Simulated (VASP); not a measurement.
Set up this calculation in VASP 6.6.1, as the native input.

```
Task                   : single point
Functional             : LDA
Potentials or basis    : VASP PAW LDA potentials, release 64 (Ga_d, Sb)
Cutoff                 : 520 eV
k mesh                 : 16 × 16 × 16
Occupations            : gaussian, width 0.15 eV
Spin                   : no spin polarisation
Dipole correction      : no
Further INCAR settings : ALGO = Normal; EDIFF = 1e-06; NBANDS = 16
```

The structure of GaSb lies in POSCAR:

```
GaSb
1.0
   -1.4577229300      2.3176253937      3.2247492426
    1.4577229300     -2.3176253937      3.2247492426
    1.4577229300      2.3176253937     -3.2247492426
Ga Sb
1 1
Direct
    0.0000000000      0.0000000000      0.0000000000
    0.5000000000      0.5000000000      0.0000000000
```

This cell differs from its parent crystal: strain +e along x and -e along y +0.0000, strain +e along z and -e/2 along x and y +0.1500.

The input as run:

INCAR

```
PREC = Accurate
ENCUT = 520
EDIFF = 1E-6
ISMEAR = 0
SIGMA = 0.15
LREAL = F
LASPH = T
NELM = 80
ALGO = Normal
ISIF = 2
LWAVE = F
LCHARG = F
GGA = CA
NBANDS = 16
```

KPOINTS

```
regular mesh
0
Gamma
  16 16 16
```

Potentials or basis: VASP PAW LDA potentials, release 64 (Ga_d, Sb).

Launch:

```sh
$ cat potpaw_LDA.64/Ga_d/POTCAR potpaw_LDA.64/Sb/POTCAR > POTCAR
$ mpirun -np 1 vasp_std > vasp.out
```

Results of the run:

| Item | Value |
| --- | --- |
| Pressure | 8.7 GPa |
| Band gap on the k mesh | zero (bands 9 and 10 overlap by 6.25 eV) |

Caveat: the cell differs from its parent crystal (strain +e along x and -e along y +0.0000, strain +e along z and -e/2 along x and y +0.1500); the stress differs along the axes, from -10 to 18 GPa; spin-orbit coupling is left out, which moves the levels of the heavy elements.

Wall time 4.6 min on 1 thread of AMD EPYC 7R43 64-Core Processor (Zen 3), with other jobs on the host, peak memory 0.48 GiB.
